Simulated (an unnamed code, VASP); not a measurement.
Ta4C3 in VASP and in the unnamed code

The input POSCAR:

```
Ta4C3
1.0
    4.0708099136      0.0000000000      0.0000000000
    0.0000000000      4.0708099136      0.0000000000
    0.0000000000      0.0000000000      4.7787768550
Ta C
4 3
Direct
    0.0000000000      0.5000000000      0.5000000000
    0.5000000000      0.0000000000      0.5000000000
    0.5000000000      0.5000000000      0.0000000000
    0.0000000000      0.0000000000      0.0000000000
    0.5000000000      0.0000000000      0.0000000000
    0.0000000000      0.5000000000      0.0000000000
    0.0000000000      0.0000000000      0.5000000000
```

The input INCAR.step1:

```
SYSTEM = Ta4C3
ALGO = Normal
EDIFF = 1E-4
ENCUT = 520
GGA = PE
ISMEAR = 0
LASPH = .True.
LCHARG = .False.
LREAL = .False.
LWAVE = .True.
NBANDS = 37
NELM = 80
PREC = Accurate
SIGMA = 0.15
```

The input INCAR.step2:

```
SYSTEM = Ta4C3
ALGO = Normal
EDIFF = 1E-6
ENCUT = 520
ISIF = 2
ISMEAR = 0
ISTART = 1
LASPH = .True.
LCHARG = .False.
LMIXTAU = .True.
LREAL = .False.
LWAVE = .False.
METAGGA = R2SCAN
NBANDS = 37
NELM = 80
PREC = Accurate
SIGMA = 0.15
```

File KPOINTS:

```
k-points
0
Gamma
  10 10 10
  0 0 0
```

Input for the unnamed code:

```yaml
crystal:
  lattice:
    - [4.0708099136, 0.0, 0.0]
    - [0.0, 4.0708099136, 0.0]
    - [0.0, 0.0, 4.778776855]
  atoms:
    - { symbol: Ta, position: [0.0, 0.5, 0.5] }
    - { symbol: Ta, position: [0.5, 0.0, 0.5] }
    - { symbol: Ta, position: [0.5, 0.5, 0.0] }
    - { symbol: Ta, position: [0.0, 0.0, 0.0] }
    - { symbol: C, position: [0.5, 0.0, 0.0] }
    - { symbol: C, position: [0.0, 0.5, 0.0] }
    - { symbol: C, position: [0.0, 0.0, 0.5] }
basis:
  ecutwfc: 500
kpoints:
  mp_grid: { grid: [10, 10, 10] }
hamiltonian:
  xc: r2scan
scf:
  occupations: { method: gaussian, width: 0.15 }
output:
  forces: true
  stress: true
  eigenvalues: true
```

Change from the starting cell: strain -0.080 along x and y, +0.080 along z, atoms carried along.

Alike in both runs: task single point; functional r2SCAN; k mesh 10 × 10 × 10; occupations gaussian, width 0.15 eV; no spin polarisation.

```csv
,VASP,unnamed code
version,VASP 6.6.1,unnamed code
potentials or method,"VASP PAW PBE potentials, release 64 (Ta_pv, C)","scalar-relativistic, plane waves, PAW"
plane-wave cutoff (eV),520,500
valence electrons in the cell,56,64
```

VASP gave:

- gap on the k mesh at the Fermi level (eV): none
- pressure (GPa): 51.9
- traceless stress, the component that is largest in VASP (GPa): -66.35

Which values does the unnamed code return?

gap on the k mesh at the Fermi level (eV): none; pressure (GPa): 50.2; traceless stress, the component that is largest in VASP (GPa): -66.05.

VASP's potentials were made for PBE, not for r2SCAN. A gap of «none» marks a metal or a gap that the smearing closes. Both programs put the cell under a high pressure, so it lies far from rest at this level. VASP's potentials hold 56 valence electrons a cell and the unnamed code's 64, so a difference there can come from the potentials and not from the codes.

Spin-orbit coupling is off throughout.

Run times:

- unnamed code: 28 s of wall time on 2 threads of an Intel Xeon Platinum 8259CL (Skylake/Cascade Lake), started by `dft run input.yaml --threads 2 --pin off --max-ram 5120MiB --backend cpu --events-out ev --progress --plain --runs-dir out`.

Each run was timed once on a shared host, so it is rough. A run may also have computed things that aren't shown. The unnamed code was a development build. These times show the scale of the cost.
